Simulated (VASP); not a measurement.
A run of VASP 6.6.1:

Contents of INCAR:

```
SYSTEM = ErH
ALGO = All
EDIFF = 1E-6
ENCUT = 690
GGA = PE
GGA_COMPAT = .FALSE.
ISEARCH = 1
ISIF = 2
ISMEAR = 0
KPAR = 4
LASPH = .TRUE.
LCHARG = .FALSE.
LMAXMIX = 6
LREAL = .FALSE.
LWAVE = .FALSE.
NBANDS = 31
NELM = 300
PREC = Accurate
SIGMA = 0.1
```

Contents of KPOINTS:

```
k-points
0
G
  12 12 10
  0 0 0
```

The input POSCAR:

```
ErH
1.0
    3.5948178158      0.0000000000      0.0000000000
   -1.7974089079      3.1132035504      0.0000000000
    0.0000000000      0.0000000000      5.3496350796
Er H
2 2
Direct
    0.3333333333      0.6666666667      0.2500000000
    0.6666666667      0.3333333333      0.7500000000
    0.0000000000      0.0000000000      0.0000000000
    0.0000000000      0.0000000000      0.5000000000
```

Potentials or basis: VASP PAW PBE potentials, release 64 (Er, H).

Run with:

```bash
$ cat potpaw_PBE.64/Er/POTCAR potpaw_PBE.64/H/POTCAR > POTCAR
$ mpirun -np 4 vasp_std > vasp.out
```

Hardware: 4 MPI ranks on Intel(R) Xeon(R) Platinum 8259CL CPU @ 2.50GHz (Skylake/Cascade Lake) (shared host).

Task: How long does it take, and how much memory?

Result: Run time: 7.2 min on 4 MPI ranks on Intel(R) Xeon(R) Platinum 8259CL CPU @ 2.50GHz (Skylake/Cascade Lake), with other jobs on the host, peak memory 0.72 GiB a rank. Counts: scf iterations 84, k points 114.
